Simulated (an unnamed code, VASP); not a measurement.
# B6As: VASP beside the unnamed code

```xyz
14
Lattice="3.0684 1.7716 3.9649 -3.0684 1.7716 3.9649 0.0000 -3.5431 3.9649" Properties=species:S:1:pos:R:3 pbc="T T T"
B     0.0000   -1.0969    1.4094
B    -0.9499    0.5485    1.4094
B     1.6857   -0.9732    7.5976
B     0.0000    1.9465    7.5976
B    -1.6857   -0.9732    7.5976
B     1.6857    0.9732    4.2972
B    -1.6857    0.9732    4.2972
B     0.0000   -1.9465    4.2972
B     0.9499   -0.5485   10.4854
B     0.0000    1.0969   10.4854
B    -0.9499   -0.5485   10.4854
B     0.9499    0.5485    1.4094
As    0.0000    0.0000    7.1435
As    0.0000    0.0000    4.7514
```

Alike in both runs: task electric field gradients; functional r2SCAN; k mesh 6 × 6 × 6; occupations fermi-dirac, width 0.05 eV; no spin polarisation.

```csv
,VASP,unnamed code
version,VASP 6.6.1,unnamed code
potentials or method,"VASP PAW PBE potentials, release 64 (B, As)","plane-wave PAW, scalar-relativistic"
plane-wave cutoff (eV),520,500
valence electrons in the cell,46,66
```

|  | VASP | unnamed code | unnamed code less VASP |
| --- | --- | --- | --- |
| gap on the k mesh at the Fermi level (eV) | 2.88 | 2.88 | -0.004 |
| pressure (GPa) | 0.0 | -0.5 | -0.45 |
| traceless stress, the component that is largest in VASP (GPa) | 0.03 | 0.08 | +0.041 |
| rms of the force components (eV/Å) | 0.011 | 0.014 | +0.0030 |
| size of Vzz on the site where it differs most (V/Å²) | 188.6 | 186.2 | -2.43 |

VASP's potentials were made for PBE, not for r2SCAN. Atom by atom the forces differ by 0.008 eV/Å (rms over components). VASP's potentials hold 46 valence electrons a cell and the unnamed code's 66, so a difference there can come from the potentials and not from the codes.

Cost of the runs:

- unnamed code: 16 s of wall time on 1 thread of an AMD EPYC 9R14 (Zen 4), started by `dft run input.yaml --threads 1 --pin off --max-ram 3072MiB --backend cpu --events-out ev --progress --plain --runs-dir out`.

Each time is that of a single run on a shared host, so it is rough. A run may also have computed things that aren't shown. The unnamed code was a development build.
